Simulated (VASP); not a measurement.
# YN (Fm-3m) in VASP: notebook

The runs below take YN through single point, with PBEsol, PBE, BLYP.

Program: VASP 6.6.1. These are calculated values, not measurements. Logs are shortened: lines on timing, memory, paths and dates and some standing lists are left out, and cuts for length are marked.

### 1 The cell of the first run

Symmetry: Fm-3m, No. 225, cubic system. Conventional cell: a = 4.877 Å, b = 4.877 Å, c = 4.877 Å, α = 90.00°, β = 90.00°, γ = 90.00°. Y (site symmetry m-3m) has 6 N at 2.44 Å within 3.2 Å. Within 3.2 Å of N (site symmetry m-3m) lie 6 Y at 2.44 Å.

### 2 Single point, PBEsol

Contents of INCAR:

```
SYSTEM = YN
ALGO     = Normal         ! electronic algorithm
EDIFF    = 1E-6           ! SCF threshold, eV
ENCUT    = 600            ! plane-wave cutoff, eV
GGA      = PS             ! functional
GGA_COMPAT= .FALSE.      
ISIF     = 2              ! what is computed and relaxed
ISMEAR   = -1             ! smearing method
LASPH    = .TRUE.         ! aspherical terms in the spheres
LCHARG   = .FALSE.        ! write CHGCAR
LREAL    = .FALSE.        ! projectors in reciprocal space
LWAVE    = .FALSE.        ! write WAVECAR
NBANDS   = 15             ! bands
NELM     = 120            ! most SCF steps
PREC     = Accurate       ! precision mode
SIGMA    = 0.05           ! smearing width, eV
```

Contents of KPOINTS:

```
k-points
0
G
  7 7 7
  0 0 0
```

Contents of POSCAR:

```
YN
1.0
    0.0000000000      2.4385000000      2.4385000000
    2.4385000000      0.0000000000      2.4385000000
    2.4385000000      2.4385000000      0.0000000000
Y N
1 1
Direct
    0.0000000000      0.0000000000      0.0000000000
    0.5000000000      0.5000000000      0.5000000000
```

Potentials or basis: VASP PAW PBE potentials, release 64 (Y_sv, N).

Started as:

```bash
> cat potpaw_PBE.64/Y_sv/POTCAR potpaw_PBE.64/N/POTCAR > POTCAR
> mpirun -np 1 vasp_std > vasp.out
```

OUTCAR:

```text
SYSTEM = YN
   EDIFF = 1E-6
   ENCUT = 600
   GGA = PS
   ISIF = 2
   ISMEAR = -1
   LASPH = .TRUE.
   LREAL = .FALSE.
   NELM = 120
   PREC = Accurate

 ion  position               nearest neighbor table
   1  0.000  0.000  0.000-   2 2.44   2 2.44   2 2.44   2 2.44   2 2.44   2 2.44
   2  0.500  0.500  0.500-   1 2.44   1 2.44   1 2.44   1 2.44   1 2.44   1 2.44

  LATTYP: Found a face centered cubic cell.
 ALAT       =     4.8770000000

  Lattice vectors:

 A1 = (   0.0000000000,   2.4385000000,   2.4385000000)
 A2 = (   2.4385000000,   0.0000000000,   2.4385000000)
 A3 = (   2.4385000000,   2.4385000000,   0.0000000000)

Analysis of symmetry for initial positions (statically):
=====================================================================
 Subroutine PRICEL returns:
 Original cell was already a primitive cell.

 Routine SETGRP: Setting up the symmetry group for a
 face centered cubic supercell.

 Subroutine GETGRP returns: Found 48 space group operations
 (whereof 48 operations were pure point group operations)
 out of a pool of 48 trial point group operations.

The static configuration has the point symmetry O_h .

Analysis of symmetry for dynamics (positions and initial velocities):
=====================================================================
 Subroutine PRICEL returns:
 Original cell was already a primitive cell.

 Routine SETGRP: Setting up the symmetry group for a
 face centered cubic supercell.

 Subroutine GETGRP returns: Found 48 space group operations
 (whereof 48 operations were pure point group operations)
 out of a pool of 48 trial point group operations.

The dynamic configuration has the point symmetry O_h .

 Subroutine INISYM returns: Found 48 space group operations
 (whereof 48 operations are pure point group operations),
 and found     1 'primitive' translations

----------------------------------------------------------------------------------------

                                     Primitive cell

  volume of cell :      29.0000

  direct lattice vectors                    reciprocal lattice vectors
     0.000000000  2.438500000  2.438500000    -0.205044084  0.205044084  0.205044084
     2.438500000  0.000000000  2.438500000     0.205044084 -0.205044084  0.205044084
     2.438500000  2.438500000  0.000000000     0.205044084  0.205044084 -0.205044084

  length of vectors
     3.448559772  3.448559772  3.448559772     0.355146772  0.355146772  0.355146772

  position of ions in fractional coordinates (direct lattice)
     0.000000000  0.000000000  0.000000000
     0.500000000  0.500000000  0.500000000

  ion indices of the primitive-cell ions
   primitive index   ion index
                 1           1
                 2           2

----------------------------------------------------------------------------------------

 KPOINTS: k-points

Automatic generation of k-mesh.
 Grid dimensions read from file:
 generate k-points for:    7    7    7

 Generating k-lattice:

  Cartesian coordinates                     Fractional coordinates (reciprocal lattice)
    -0.029292012  0.029292012  0.029292012     0.142857143  0.000000000  0.000000000
     0.029292012 -0.029292012  0.029292012     0.000000000  0.142857143  0.000000000
     0.029292012  0.029292012 -0.029292012     0.000000000  0.000000000  0.142857143

  Length of vectors
     0.050735253  0.050735253  0.050735253

  Shift w.r.t. Gamma in fractional coordinates (k-lattice)
     0.000000000  0.000000000  0.000000000

 Subroutine IBZKPT returns following result:
 ===========================================

 Found     20 irreducible k-points:

 Following reciprocal coordinates:
            Coordinates               Weight
  0.000000  0.000000  0.000000      1.000000
  0.142857  0.000000  0.000000      8.000000
  0.285714  0.000000  0.000000      8.000000
  0.428571  0.000000  0.000000      8.000000
  0.142857  0.142857  0.000000      6.000000
  0.285714  0.142857  0.000000     24.000000
[... 12 lines left out ...]
 -0.428571  0.428571  0.142857     24.000000
 -0.285714  0.428571  0.142857     24.000000
   k-points           NKPTS =     20   k-points in BZ     NKDIM =     20   number of bands    NBANDS=     15
   number of dos      NEDOS =    301   number of ions     NIONS =      2
   total plane-waves  NPLWV =  21952
   dimension x,y,z NGX =    28 NGY =   28 NGZ =   28
   dimension x,y,z NGXF=    56 NGYF=   56 NGZF=   56
   ions per type =               1   1
   NGX,Y,Z   is equivalent  to a cutoff of  13.50, 13.50, 13.50 a.u.
   NGXF,Y,Z  is equivalent  to a cutoff of  27.00, 27.00, 27.00 a.u.
 SYSTEM =  YN
   PREC   = accura    normal or accurate (medium, high low for compatibility)
   ISTART =      0    job   : 0-new  1-cont  2-samecut
   ICHARG =      2    charge: 1-file 2-atom 10-const
   ISPIN  =      1    spin polarized calculation?
   LNONCOLLINEAR =      F non collinear calculations
   LSORBIT =      F    spin-orbit coupling
   LASPH  =      T    aspherical Exc in radial PAW
   ENCUT  =  600.0 eV  44.10 Ry    6.64 a.u.   6.89  6.89  6.89*2*pi/ulx,y,z
   NELM   =    120;   NELMIN=  2; NELMDL= -5     # of ELM steps
   EDIFF  = 0.1E-05   stopping-criterion for ELM
   LREAL  =      F    real-space projection
   EDIFFG = 0.1E-04   stopping-criterion for IOM
   NSW    =      0    number of steps for IOM
   IBRION =     -1    ionic relax: 0-MD 1-quasi-New 2-CG
   NFREE  =      0    steps in history (QN), initial steepest desc. (CG)
   ISIF   =      2    stress and relaxation
   ISYM   =      2    0-nonsym 1-usesym 2-fastsym
   POTIM  = 0.5000    time-step for ionic-motion
   TEBEG  =    0.0;   TEEND  =   0.0 temperature during run
   PSTRESS=    0.0 pullay stress
   NELECT =      16.0000    total number of electrons
   NUPDOWN=      -1.0000    fix difference up-down
   EMIN   =  10.00;   EMAX   =-10.00  energy-range for DOS
   EFERMI =   0.00;   METHOD = LEGACY
   ISMEAR =    -1;   SIGMA  =   0.05  broadening in eV -4-tet -1-fermi 0-gaus
   EFERMI_NEDOS =   21; number of points for ismear=-14 and -15
   IALGO  =     38    algorithm
   IMIX   =      4    mixing-type and parameters
     AMIX     =   0.40;   BMIX     =  1.00
     AMIX_MAG =   1.60;   BMIX_MAG =  1.00
  volume/ion in A,a.u.               =      14.50        97.85
  Fermi-wavevector in a.u.,A,eV,Ry     =   1.342710  2.537353 24.529520  1.802869
  Thomas-Fermi vector in A             =   2.470842
   LORBIT       =      0    0 simple, 1 ext, 2 COOP (PROOUT), +10 PAW based schemes
   GGA     = PS    functional components
   LHFCALC =     F    Hartree Fock is set to
   AEXX    =    0.0000 exact exchange contribution
   IVDW    =     0    specifies the selected vdW correction
   LEPSILON=     F    determine dielectric tensor
   LRPA    =     F    only Hartree local field effects (RPA)
 non-spin polarized calculation
  energy-cutoff  :      600.00
  volume of cell :       29.00
 maximum number of plane-waves:       979
   NGX = 13   NGY = 13   NGZ = 13

 number of electron      16.0000002 magnetization

 Free energy of the ion-electron system (eV)
  ---------------------------------------------------
  ext. energy  EPLUGINS =         0.00000000
  ---------------------------------------------------
  free energy    TOTEN  =       -19.12583447 eV

  energy without entropy =      -19.12487458  energy(sigma->0) =      -19.12535453

 E-fermi :   4.1307     XC(G=0): -11.4810

 val. band max:        4.0551134669   @ k =   0.0000   0.0000   0.0000
 cond. band min:       4.2457232653   @ k =   0.4286   0.4286   0.0000
 fundamental gap:      0.1906097984
 Fermi energy:         4.1307174892

 k-point     1 :       0.0000    0.0000    0.0000
  band No.  band energies     occupation
      1     -36.6118      2.00000
      2     -16.2734      2.00000
      3     -16.2734      2.00000
      4     -16.2734      2.00000
      5      -8.8309      2.00000
      6       4.0551      1.63874
      7       4.0551      1.63874
      8       4.0551      1.63874
      9       7.1544      0.00000
     10       7.1544      0.00000
     11       7.1544      0.00000
     12       8.1917      0.00000
     13       9.1803      0.00000
     14       9.1803      0.00000
     15      14.7710      0.00000

 k-point     2 :       0.1429    0.0000    0.0000
  band No.  band energies     occupation
      1     -36.5883      2.00000
      2     -16.5267      2.00000
      3     -16.2901      2.00000
      4     -16.2901      2.00000
      5      -8.4742      2.00000
      6       2.9096      2.00000
      7       3.4199      2.00000
      8       3.4199      2.00000
      9       7.2961      0.00000
     10       7.6456      0.00000
     11       7.6456      0.00000
     12       9.2751      0.00000
     13      10.1672      0.00000
     14      10.1672      0.00000
     15      16.0505      0.00000

 k-point     3 :       0.2857    0.0000    0.0000
  band No.  band energies     occupation
      1     -36.5351      2.00000
      2     -17.0368      2.00000
      3     -16.3272      2.00000
      4     -16.3272      2.00000
      5      -7.7022      2.00000
      6       1.1725      2.00000
      7       2.4347      2.00000
      8       2.4347      2.00000
      9       7.9064      0.00000
     10       8.8732      0.00000
     11       8.8732      0.00000
     12      10.9590      0.00000
     13      12.1786      0.00000
     14      12.1786      0.00000
     15      18.0117      0.00000
[... 271 lines left out ...]
 k-point    19 :      -0.4286    0.4286    0.1429
  band No.  band energies     occupation
      1     -36.4521      2.00000
      2     -17.0809      2.00000
      3     -16.7033      2.00000
      4     -16.6219      2.00000
      5      -8.0010      2.00000
      6       2.0719      2.00000
      7       2.6084      2.00000
      8       2.7818      2.00000
      9       6.0547      0.00000
     10      10.2402      0.00000
     11      11.2912      0.00000
     12      11.8520      0.00000
     13      12.5829      0.00000
     14      15.2216      0.00000
     15      16.2840      0.00000

 k-point    20 :      -0.2857    0.4286    0.1429
  band No.  band energies     occupation
      1     -36.4483      2.00000
      2     -16.9411      2.00000
      3     -16.9331      2.00000
      4     -16.5965      2.00000
      5      -7.8129      2.00000
      6       1.6761      2.00000
      7       2.4630      2.00000
      8       2.4993      2.00000
      9       7.4905      0.00000
     10       8.8169      0.00000
     11      11.6097      0.00000
     12      11.7205      0.00000
     13      13.0858      0.00000
     14      16.2703      0.00000
     15      17.0411      0.00000

------------------------ aborting loop because EDIFF is reached ----------------------------------------

  FORCE on cell =-STRESS in cart. coord.  units (eV):
  Direction    XX          YY          ZZ          XY          YZ          ZX
  --------------------------------------------------------------------------------------
  -------------------------------------------------------------------------------------
  Total       -0.4068266     -0.4068266     -0.4068266      0.0000000      0.0000000     -0.0000000
  in kB      -22.4761382    -22.4761382    -22.4761382      0.0000000      0.0000000     -0.0000000
  external PRESSURE =     -22.4761382 kB  Pullay stress =       0.0000000 kB

 VOLUME and BASIS-vectors are now :
 -----------------------------------------------------------------------------
  energy-cutoff  :      600.00
  volume of cell :       29.00
      direct lattice vectors                 reciprocal lattice vectors
     0.000000000  2.438500000  2.438500000    -0.205044084  0.205044084  0.205044084
     2.438500000  0.000000000  2.438500000     0.205044084 -0.205044084  0.205044084
     2.438500000  2.438500000  0.000000000     0.205044084  0.205044084 -0.205044084

 POSITION                                       TOTAL-FORCE (eV/Angst)
 -----------------------------------------------------------------------------------
      0.00000      0.00000      0.00000         0.000000     -0.000000      0.000000
      2.43850      2.43850      2.43850        -0.000000      0.000000     -0.000000
 -----------------------------------------------------------------------------------
    total drift:                                0.000000      0.000000      0.000000

  FREE ENERGIE OF THE ION-ELECTRON SYSTEM (eV)
  ---------------------------------------------------
  free  energy   TOTEN  =       -19.1258344665 eV

  energy  without entropy=      -19.1248745838  energy(sigma->0) =      -19.12535453
```

Run time: 15 s. Hardware: 1 thread of Intel Xeon 6975P-C, shared host; peak memory 0.18 GiB.

Results:

| Item | Value |
| --- | --- |
| Free energy | -19.1258 eV |
| Pressure | -2.2 GPa |
| Band gap on the k mesh | 0.19 eV, indirect (least direct gap 0.61 eV) |

Caveat: the PAW data sets were made with another functional, which shifts forces and pressure a little.

### 3 Single point, PBE

Contents of INCAR:

```
SYSTEM = YN
PREC = Accurate
ENCUT = 600
EDIFF = 1E-6
ISMEAR = -1
SIGMA = 0.05
LREAL = .FALSE.
LASPH = .TRUE.
NELM = 120
ALGO = Normal
ISIF = 2
LWAVE = .FALSE.
LCHARG = .TRUE.
GGA = PE
LELF = .TRUE.
LVHAR = .TRUE.
NBANDS = 15
GGA_COMPAT = .FALSE.
```

Contents of KPOINTS:

```
Automatic mesh
0
G
  5 5 5
  0 0 0
```

POSCAR is that of step 2.

Potentials or basis: VASP PAW PBE potentials, release 64 (Y_sv, N).

Started as:

```bash
> cat potpaw_PBE.64/Y_sv/POTCAR potpaw_PBE.64/N/POTCAR > POTCAR
> mpirun -np 1 vasp_std > vasp.out
```

Wall time 27 s (1 thread of Intel Xeon 8259CL, shared host); peak memory 0.17 GiB.

It converged, with:

- Free energy: -18.2043 eV
- Pressure: 3.0 GPa
- Band gap on the k mesh: 0.34 eV, indirect (least direct gap 0.78 eV)

Levels at points of the mesh, in eV from the valence-band top:
| k point | band 4 | band 5 | band 6 | band 7 | band 8 | band 9 | band 10 | band 11 | band 12 | band 13 |
| --- | --- | --- | --- | --- | --- | --- | --- | --- | --- | --- |
| (0.00, 0.00, 0.00) | -20.47 | -12.94 | 0.00 | 0.00 | 0.00 | 3.12 | 3.12 | 3.12 | 4.20 | 5.12 |

Caveat: the k points lie up to 0.45 Å⁻¹ apart.

(Part 1 of 2 ends here.)
